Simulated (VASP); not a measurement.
**CsRu4: single point with PBE**

The system is CsRu4.

```
Cs Ru
1.0
     4.94438    0.00000    0.00000
    -2.47219    4.28196    0.00000
     0.00000    0.00000    4.73098
Cs Ru
1 4
Direct
  0.00000 0.00000 0.50000
  0.66667 0.33333 0.00000
  0.66667 0.33333 0.50000
  0.33333 0.66667 0.00000
  0.33333 0.66667 0.50000
```

The cell was generated, and may not be a known phase.

```
Program             : VASP 6.6.1
Task                : single point
Functional          : PBE
Potentials or basis : VASP PAW PBE potentials, release 64 (Cs_sv, Ru_pv)
Cutoff              : 500 eV
k mesh              : 4 × 4 × 3
Occupations         : gaussian, width 0.2 eV
Spin                : no spin polarisation
```

| Item | Value |
| --- | --- |
| Pressure | 1.0 GPa |
| Band gap on the k mesh | zero (an odd number of electrons rules out a gap without spin polarisation) |

Stress tensor (GPa, compression positive):
```
1.16 0.00 0.00
0.00 1.16 0.00
0.00 0.00 0.59
```

Levels at points of the mesh, in eV from the Fermi level:
```csv
k point,band 28,band 29,band 30,band 31,band 32,band 33,band 34,band 35,band 36,band 37
"(0.00, 0.00, 0.00)",-1.32,-1.06,-1.06,0.36,0.36,0.82,0.82,1.41,1.41,1.87
"(0.50, 0.00, 0.00)",-1.36,-1.14,-1.05,0.27,0.60,0.75,0.87,0.95,1.27,1.49
```

Wall time 28 s on 1 thread of Intel Xeon 8481C, with other jobs on the host, peak memory 0.21 GiB.

Caveat: the k points lie up to 0.44 Å⁻¹ apart, too coarse for converged energies and pressures of a metal; spin-orbit coupling is left out, which moves the levels of the heavy elements.
